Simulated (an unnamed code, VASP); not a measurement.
# One calculation of La2AsN, two programs

```
N La As
1.0
     4.15774    0.00000    0.00000
     0.00000    4.15774    0.00000
     0.00000    0.00000    5.89725
N La As
1 2 1
Direct
  0.00000 0.00000 0.00000
  0.00000 0.00000 0.50000
  0.50000 0.50000 0.00000
  0.50000 0.50000 0.50000
```

Alike in both runs: task single point; functional r2SCAN; k mesh 6 × 6 × 4; occupations fermi-dirac, width 0.02 eV; no spin polarisation.

|  | VASP | unnamed code |
| --- | --- | --- |
| version | VASP 6.6.1 | unnamed code |
| potentials or method | VASP PAW PBE potentials, release 64 (N, La, As) | plane waves, PAW |
| plane-wave cutoff (eV) | 660 | 500 |
| valence electrons in the cell | 32 | 42 |

VASP gave:

* pressure (GPa): -2.7

Task: Estimate the unnamed code's values.

Result: Pressure (GPa): -2.4.

VASP's potentials were made for PBE, not for r2SCAN. VASP's potentials hold 32 valence electrons a cell and the unnamed code's 42, so a difference there can come from the potentials and not from the codes.

Neither program's run includes spin-orbit coupling.

Run times:

|  | VASP | unnamed code |
| --- | --- | --- |
| wall time | not given | 7 s |
| run on | 1 core | 2 threads |
| processor | AMD EPYC 9R45 (Zen 5) | Arm Neoverse V2 |
| launch command | `mpirun -np 1 vasp_std > vasp.out` | `dft run input.yaml --threads 2 --pin off --max-ram 2764MiB --backend cpu --events-out ev --progress --plain --runs-dir out` |

Each run was timed once on a host shared with other jobs, which can slow it. A time includes anything else that the run computed. The unnamed code was a development build. These times show the scale of the cost.
